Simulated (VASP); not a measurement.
A run of VASP 6.6.1 is set up as follows.

Contents of INCAR:

```
ALGO = Normal
EDIFF = 1E-6
ENCUT = 500
GGA = PS
GGA_COMPAT = False
ISIF = 2
ISMEAR = 0
LASPH = True
LCHARG = True
LELF = True
LREAL = False
LVHAR = True
LWAVE = False
NBANDS = 9
NELM = 120
PREC = Accurate
SIGMA = 0.05
```

File KPOINTS:

```
k-points
0
Gamma
  16 16 16
```

The input POSCAR:

```
Se
1.0
    1.9431539060      1.1218804307      1.5862052379
   -1.9431539060      1.1218804307      1.5862052379
    0.0000000000     -2.2437608614      1.5862052379
Se
1
Direct
    0.0000000000      0.0000000000      0.0000000000
```

Potentials or basis: VASP PAW PBE potentials, release 64 (Se).

Command:

```sh
$ cat potpaw_PBE.64/Se/POTCAR > POTCAR
$ mpirun -np 1 vasp_std > vasp.out
```

Predict the band gap on the k mesh.

zero (bands 3 and 4 overlap by 6.84 eV).

Estimate the pressure.

3.7 GPa.

Caveat: the cell stands under pressure; the PAW data sets were made with another functional, which shifts forces and pressure a little.

Run time: the PBEsol single point behind this took 28 s (wall time) on one MPI rank of Intel Xeon (Emerald Rapids). The host was shared with other jobs.
